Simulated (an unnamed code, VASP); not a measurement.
## Se in VASP and in the unnamed code

The input INCAR:

```
SYSTEM = Se
ALGO     = Normal         ! electronic algorithm
EDIFF    = 1E-7           ! SCF threshold, eV
ENCUT    = 520            ! plane-wave cutoff, eV
GGA      = PS             ! functional
ISIF     = 2              ! what is computed and relaxed
ISMEAR   = 0              ! smearing method
LASPH    = .TRUE.         ! aspherical terms in the spheres
LCHARG   = .FALSE.        ! write CHGCAR
LREAL    = .FALSE.        ! projectors in reciprocal space
LWAVE    = .FALSE.        ! write WAVECAR
NBANDS   = 9              ! bands
NELM     = 80             ! most SCF steps
PREC     = Accurate       ! precision mode
SIGMA    = 0.1            ! smearing width, eV
```

Contents of KPOINTS:

```
k-points
0
G
  18 18 18
  0 0 0
```

File POSCAR:

```
Se
1.0
   -1.7478575203      1.7478575203      1.7478575203
    1.7478575203     -1.7478575203      1.7478575203
    1.7478575203      1.7478575203     -1.7478575203
Se
1
Direct
    0.0000000000      0.0000000000      0.0000000000
```

Input for the unnamed code:

```yaml
crystal:
  lattice:
    - [-1.7478575203, 1.7478575203, 1.7478575203]
    - [1.7478575203, -1.7478575203, 1.7478575203]
    - [1.7478575203, 1.7478575203, -1.7478575203]
  atoms:
    - { symbol: Se, position: [0.0, 0.0, 0.0] }
basis:
  ecutwfc: 420
kpoints:
  mp_grid: { grid: [18, 18, 18] }
hamiltonian:
  xc: pbesol
scf:
  occupations: { method: gaussian, width: 0.1 }
output:
  forces: true
  stress: true
  eigenvalues: true
  write_density: true
  write_potential: true
  elf: true
  volumetric_format: npy
```

Alike in both runs: task single point; functional PBEsol; k mesh 18 × 18 × 18; occupations gaussian, width 0.1 eV; no spin polarisation.

|  | VASP | unnamed code |
| --- | --- | --- |
| version | VASP 6.6.1 | unnamed code |
| potentials or method | VASP PAW PBE potentials, release 64 (Se) | scalar-relativistic, plane waves, PAW |
| plane-wave cutoff (eV) | 520 | 420 |
| valence electrons in the cell | 6 | 16 |

```csv
,VASP,unnamed code,unnamed code less VASP
gap on the k mesh at the Fermi level (eV),none,none,-
pressure (GPa),-7.0,-7.1,-0.06
```

VASP's potentials were made for PBE, not for PBEsol. A gap of «none» marks a metal or a gap that the smearing closes. VASP's potentials hold 6 valence electrons a cell and the unnamed code's 16, so a difference there can come from the potentials and not from the codes.

Cost of the runs:

|  | VASP | unnamed code |
| --- | --- | --- |
| wall time | not given | 9 s |
| run on | 1 core | 1 thread |
| processor | Intel Xeon Platinum 8259CL (Skylake/Cascade Lake) | not recorded |
| launch command | `mpirun -np 1 vasp_std > vasp.out` | `dft run input.yaml --threads 1 --pin off --max-ram 1331MiB --backend cpu --events-out ev --progress --plain --runs-dir out` |

Each run was timed once on a host shared with other jobs, which can slow it. A time includes anything else that the run computed. The unnamed code was a development build.
